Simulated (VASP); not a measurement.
Input of a VASP 6.6.1 run:

Contents of INCAR:

```
  PREC = Accurate
  ENCUT = 520
  EDIFF = 1E-6
  ISMEAR = 0
  SIGMA = 0.1
  LREAL = False
  LASPH = True
  NELM = 150
  ALGO = Normal
  ISIF = 2
  LWAVE = False
  LCHARG = False
  ISPIN = 2
  MAGMOM = 1 1 1 1 0 0 0 0
  LORBIT = 11
  LMAXMIX = 4
  GGA = PS
  NBANDS = 48
```

File KPOINTS:

```
regular mesh
0
Gamma
  8 8 8
```

Contents of POSCAR:

```
MnSi
1.0
    4.5150478342      0.0000000000      0.0000000000
    0.0000000000      4.5150478342      0.0000000000
    0.0000000000      0.0000000000      4.5150478342
Mn Si
4 4
Direct
    0.1361490177      0.1361490177      0.1361490177
    0.3638509823      0.8638509823      0.6361490177
    0.6361490177      0.3638509823      0.8638509823
    0.8638509823      0.6361490177      0.3638509823
    0.8449806845      0.8449806845      0.8449806845
    0.6550193155      0.1550193155      0.3449806845
    0.3449806845      0.6550193155      0.1550193155
    0.1550193155      0.3449806845      0.6550193155
```

Potentials or basis: VASP PAW PBE potentials, release 64 (Mn_pv, Si).

The run is started by

```sh
$ cat potpaw_PBE.64/Mn_pv/POTCAR potpaw_PBE.64/Si/POTCAR > POTCAR
$ mpirun -np 1 vasp_std > vasp.out
```

Task: Predict the site moments.

Result: Mn +1.01; Si -0.04 μB.

Task: Estimate the net moment.

Result: 3.84 μB per cell.

Forces on the atoms (eV/Å):
```
Mn   0.011  0.011  0.011
Mn  -0.011 -0.011  0.011
Mn   0.011 -0.011 -0.011
Mn  -0.011  0.011 -0.011
Si   0.000  0.000  0.000
Si   0.000  0.000  0.000
Si   0.000  0.000  0.000
Si   0.000  0.000  0.000
```

Caveat: the cell stands under tension; the PAW data sets were made with another functional, which shifts forces and pressure a little.

Time and hardware: the PBEsol single point behind this (8 atoms in its input) needed 5.2 min of wall time on one MPI rank of Intel Xeon (Emerald Rapids). The host was shared with other jobs, which can slow a run.
